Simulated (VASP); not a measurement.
Input of a VASP 6.6.1 run:

File POSCAR:

```
Ba
1.0
    0.0000000000      3.1738546550      3.1738546550
    3.1738546550      0.0000000000      3.1738546550
    3.1738546550      3.1738546550      0.0000000000
Ba
1
Direct
    0.0000000000      0.0000000000      0.0000000000
```

INCAR.step1

```
SYSTEM = Ba
PREC = Accurate
ENCUT = 520
EDIFF = 1E-7
ISMEAR = 0
SIGMA = 0.05
LREAL = .FALSE.
LASPH = .TRUE.
NELM = 150
ALGO = Fast
ISIF = 2
LWAVE = .FALSE.
LCHARG = .TRUE.
LNONCOLLINEAR = .TRUE.
MAGMOM = 0 0 0
LSORBIT = .TRUE.
GGA_COMPAT = .FALSE.
LORBMOM = .TRUE.
GGA = PE
NBANDS = 21
```

File KPOINTS.step1:

```
Automatic mesh
0
G
  12 12 12
  0 0 0
```

Contents of INCAR.step2:

```
SYSTEM = Ba
PREC = Accurate
ENCUT = 520
EDIFF = 1E-7
ISMEAR = -5
SIGMA = 0.05
LREAL = .FALSE.
LASPH = .TRUE.
NELM = 150
ALGO = Fast
ISIF = 2
LWAVE = .FALSE.
LCHARG = .FALSE.
LNONCOLLINEAR = .TRUE.
MAGMOM = 0 0 0
LORBIT = 11
LSORBIT = .TRUE.
GGA_COMPAT = .FALSE.
LORBMOM = .TRUE.
GGA = PE
NEDOS = 1001
ICHARG = 11
```

KPOINTS.step2

```
Automatic mesh
0
G
  18 18 18
  0 0 0
```

Potentials or basis: VASP PAW PBE potentials, release 64 (Ba_sv).

The run is started by

```sh
$ cat potpaw_PBE.64/Ba_sv/POTCAR > POTCAR
$ cp INCAR.step1 INCAR
$ cp KPOINTS.step1 KPOINTS
$ mpirun -np 1 vasp_ncl > vasp.out
$ cp INCAR.step2 INCAR
$ cp KPOINTS.step2 KPOINTS
$ mpirun -np 1 vasp_ncl > vasp.out
```

Question: Predict the net moment.

Answer: 0.00 μB per cell.

Moments on the atoms (μB; x, y, z):
```
Ba  0.00 0.00 0.00
```

The VASP run behind this took 23 min (wall time) on one MPI rank of Intel Xeon 8259CL. The host was shared with other jobs.
